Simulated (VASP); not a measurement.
A run of VASP 6.6.1 is set up as follows.

The input POSCAR:

```
GaN
1.0
    0.0000000000      2.1085152350      2.1085152350
    2.1085152350      0.0000000000      2.1085152350
    2.1085152350      2.1085152350      0.0000000000
Ga N
1 1
Direct
    0.0000000000      0.0000000000      0.0000000000
    0.5000000000      0.5000000000      0.5000000000
```

INCAR.step1

```
ALGO = Normal
EDIFF = 1E-5
ENCUT = 660
GGA = PE
GGA_COMPAT = F
ISMEAR = 0
LASPH = T
LCHARG = F
LREAL = F
LWAVE = T
NBANDS = 16
NELM = 120
PREC = Accurate
SIGMA = 0.01
```

Contents of INCAR.step2:

```
ALGO = Normal
EDIFF = 1E-6
ENCUT = 660
GGA_COMPAT = F
ISIF = 2
ISMEAR = 0
ISTART = 1
LASPH = T
LCHARG = F
LMIXTAU = T
LREAL = F
LWAVE = F
METAGGA = R2SCAN
NBANDS = 16
NELM = 120
PREC = Accurate
SIGMA = 0.01
```

The input KPOINTS:

```
k-points
0
Gamma
  6 6 6
```

Potentials or basis: VASP PAW PBE potentials, release 64 (Ga_d, N).

Command:

```bash
$ cat potpaw_PBE.64/Ga_d/POTCAR potpaw_PBE.64/N/POTCAR > POTCAR
$ cp INCAR.step1 INCAR
$ mpirun -np 1 vasp_std > vasp.out
$ cp INCAR.step2 INCAR
$ mpirun -np 1 vasp_std > vasp.out
```

Q: Estimate the band gap on the k mesh.

A: 1.13 eV, indirect (least direct gap 3.40 eV).

Q: Predict the pressure.

A: 1.1 GPa.

Caveat: the k points lie up to 0.43 Å⁻¹ apart; the PAW data sets were made with another functional, which shifts forces and pressure a little. A k mesh can miss the band edges.

The r2SCAN single point behind this (2 atoms in its input) took 32 s on one MPI rank of AMD EPYC 7R13 (Zen 3). The host was shared with other jobs, which can slow a run.
